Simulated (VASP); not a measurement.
Input of a VASP 6.6.1 run:

INCAR

```
PREC = Accurate
ENCUT = 500
EDIFF = 1E-6
ISMEAR = 0
SIGMA = 0.025
LREAL = False
LASPH = True
NELM = 120
ALGO = Normal
ISIF = 2
LWAVE = False
LCHARG = False
GGA = PE
NBANDS = 17
GGA_COMPAT = False
```

The input KPOINTS:

```
Automatic mesh
0
Gamma
  7 7 7
```

File POSCAR:

```
TlBr
1.0
    3.9800000000      0.0000000000      0.0000000000
    0.0000000000      3.9800000000      0.0000000000
    0.0000000000      0.0000000000      3.9800000000
Tl Br
1 1
Direct
    0.0000000000      0.0000000000      0.0000000000
    0.5000000000      0.5000000000      0.5000000000
```

Potentials or basis: VASP PAW PBE potentials, release 64 (Tl_d, Br).

Launch:

```bash
$ cat potpaw_PBE.64/Tl_d/POTCAR potpaw_PBE.64/Br/POTCAR > POTCAR
$ mpirun -np 1 vasp_std > vasp.out
```

(1) What does it give for the band gap on the k mesh?

(2) Estimate the pressure.

## Answers

(1) 2.30 eV.

(2) 1.2 GPa.

Caveat: spin-orbit coupling is left out, which moves the levels of the heavy elements; an odd mesh through Γ misses points on the zone boundary, where band edges can lie.

The PBE single point behind this (2 atoms in its input) took 27 s of wall time on one MPI rank of Intel Xeon 8259CL. The host was shared, so the time is rough.
